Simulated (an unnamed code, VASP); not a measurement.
**WO in VASP and in the unnamed code**

```xyz
2
Lattice="2.9279 0.0000 0.0000 0.0000 2.9279 0.0000 0.0000 0.0000 2.9279" Properties=species:S:1:pos:R:3 pbc="T T T"
W     0.0000    0.0000    0.0000
O     1.4639    1.4639    1.4639
```

Alike in both runs: functional PBE; k mesh 14 × 14 × 14; occupations gaussian, width 0.1 eV; no spin polarisation; Hubbard terms W d U = 6.2 eV.

The unnamed code relaxed the structure, and its values are those at the end. VASP's run is a single point on that final structure, the one shown.

```csv
,VASP,unnamed code
version,VASP 6.6.1,unnamed code
potentials or method,"VASP PAW PBE potentials, release 64 (W_sv, O)","scalar-relativistic, plane waves, PAW"
plane-wave cutoff (eV),520,420
valence electrons in the cell,20,20
```

```csv
,VASP,unnamed code,unnamed code less VASP
gap on the k mesh at the Fermi level (eV),none,none,-
pressure (GPa),-8.2,0.0,+8.13
```

The programs project onto different local orbitals, so the same U acts differently, and such runs can settle in different states. A gap of «none» marks a metal or a gap that the smearing closes. The unnamed code's warnings: filled band counts differ across k points.

Spin-orbit coupling is off throughout.

Time and hardware:

- unnamed code: 24 s of wall time on 1 thread of an Intel Xeon at 2.5 GHz (Skylake/Cascade Lake), started by `dft run input.yaml --threads 1 --pin off --max-ram 2560MiB --backend cpu --events-out ev --progress --plain --runs-dir out`.

Each run was timed once on a host shared with other jobs, which can slow it. The unnamed code's time covers its whole relaxation, of 2 steps. The unnamed code was a development build. These times show the scale of the cost.
